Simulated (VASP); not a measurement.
Set up this calculation in VASP 6.6.1, as the native input.

- Task: single point
- Functional: PBE
- Potentials or basis: VASP PAW PBE potentials, release 64 (Be, Cd, S)
- Cutoff: 600 eV
- k mesh: 3 × 3 × 2
- Occupations: gaussian, width 0.15 eV
- Spin: no spin polarisation
- Dipole correction: no
- Further INCAR settings: ALGO = Normal; EDIFF = 1e-06; NBANDS = 31

The structure of BeCd2S3 lies in POSCAR:

```
BeCd2S3
1.0
    5.1051879402      0.0000000000      0.0000000000
    0.0000000000      5.1051879402      0.0000000000
    0.0000000000      0.0000000000      7.0367024247
Be Cd S
1 2 3
Direct
    0.5000000000      0.5000000000      0.5000000000
    0.0000000000      0.5000000000      0.4850406211
    0.5000000000      0.0000000000      0.5149593789
    0.0000000000      0.0000000000      0.6906011117
    0.0000000000      0.0000000000      0.3093988883
    0.0000000000      0.0000000000      0.0000000000
```

The cell was generated, and may not be a known phase.

The input as run:

INCAR

```
SYSTEM = BeCd2S3
PREC = Accurate ; ENCUT = 600
EDIFF = 1E-6 ; ISMEAR = 0
SIGMA = 0.15 ; LREAL = .False.
LASPH = .True. ; NELM = 120
ALGO = Normal ; ISIF = 2
LWAVE = .False. ; LCHARG = .False.
GGA = PE ; NBANDS = 31
GGA_COMPAT = .False.
```

KPOINTS

```
regular mesh
0
Gamma
  3 3 2
  0 0 0
```

Potentials or basis: VASP PAW PBE potentials, release 64 (Be, Cd, S).

Launch:

```console
$ cat potpaw_PBE.64/Be/POTCAR potpaw_PBE.64/Cd/POTCAR potpaw_PBE.64/S/POTCAR > POTCAR
$ mpirun -np 1 vasp_std > vasp.out
```

Results of the run:

```
Pressure               : 0.1 GPa
Largest force          : 0.062 eV/Å
Band gap on the k mesh : zero (bands 22 and 23 overlap by 0.57 eV)
```

Caveat: the k points lie up to 0.45 Å⁻¹ apart, too coarse for converged energies and pressures of a metal; semilocal functionals underestimate gaps, and a narrow one can read as zero.

Run time: 94 s on 1 thread of Intel Xeon 8259CL, on a shared host, peak memory 0.31 GiB.
